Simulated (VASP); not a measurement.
## BP: single point with PBEsol

BP:

```xyz
4
Lattice="2.3279 2.3279 0.0000 -2.2431 2.2431 0.0000 0.0000 0.0000 4.4863" Properties=species:S:1:pos:R:3 pbc="T T T"
B     0.0000    0.0000   -0.0030
B     0.0424    2.2855    2.2401
P     1.1640    1.1640    3.3677
P    -1.1216    1.1216    1.1246
```

This cell differs from its parent crystal: uniaxial strain along a: +3.0 %.

```
Program             : VASP 6.6.1
Task                : single point
Functional          : PBEsol
Potentials or basis : VASP PAW PBE potentials, release 64 (B, P)
Cutoff              : 520 eV
k mesh              : 8 × 8 × 6
Occupations         : gaussian, width 0.02 eV
Spin                : no spin polarisation
```

The pressure is -2.1 GPa, the largest force is 0.165 eV/Å and the band gap on the k mesh is 0.74 eV.

Forces in eV/Å, atoms in the order of the input:
```
B    0.000  0.000 -0.165
B    0.000  0.000 -0.165
P    0.000  0.000  0.165
P    0.000  0.000  0.165
```

Stress tensor (GPa, compression positive):
```
-3.61 -7.11  0.00
-7.11 -3.61  0.00
 0.00  0.00  0.86
```

Levels at points of the mesh, in eV from the valence-band top:
```csv
k point,band 4,band 5,band 6,band 7,band 8,band 9,band 10,band 11,band 12,band 13
"(0.00, 0.00, 0.00)",-4.64,-4.08,-0.24,-0.07,0.00,0.74,1.52,2.95,3.12,3.64
"(0.50, 0.00, 0.00)",-6.44,-5.36,-5.36,-2.02,-2.02,3.73,3.73,6.44,6.44,7.68
"(0.00, 0.50, 0.00)",-6.58,-5.21,-5.21,-2.31,-2.31,3.30,3.30,6.04,6.04,7.25
"(0.50, 0.50, 0.00)",-8.74,-4.19,-4.19,-4.15,-4.15,1.20,1.20,1.51,1.51,11.67
"(0.00, 0.00, 0.50)",-3.68,-3.19,-3.19,-2.70,-2.70,1.48,1.48,4.76,4.76,7.54
"(0.50, 0.00, 0.50)",-9.18,-1.84,-1.84,-1.63,-1.63,3.87,3.87,4.55,4.55,4.73
"(0.00, 0.50, 0.50)",-9.18,-2.10,-2.10,-1.88,-1.88,3.27,3.27,4.19,4.19,4.82
"(0.50, 0.50, 0.50)",-8.18,-5.82,-5.82,-5.64,-5.64,5.33,5.33,6.74,6.74,7.30
```

Wall time 25 s on 1 thread of AMD EPYC 9R45 (Zen 5), with other jobs on the host, peak memory 0.16 GiB.

Caveat: the cell differs from its parent crystal (uniaxial strain along a: +3.0 %); the PAW data sets were made with another functional, which shifts forces and pressure a little. A k mesh can miss the band edges.
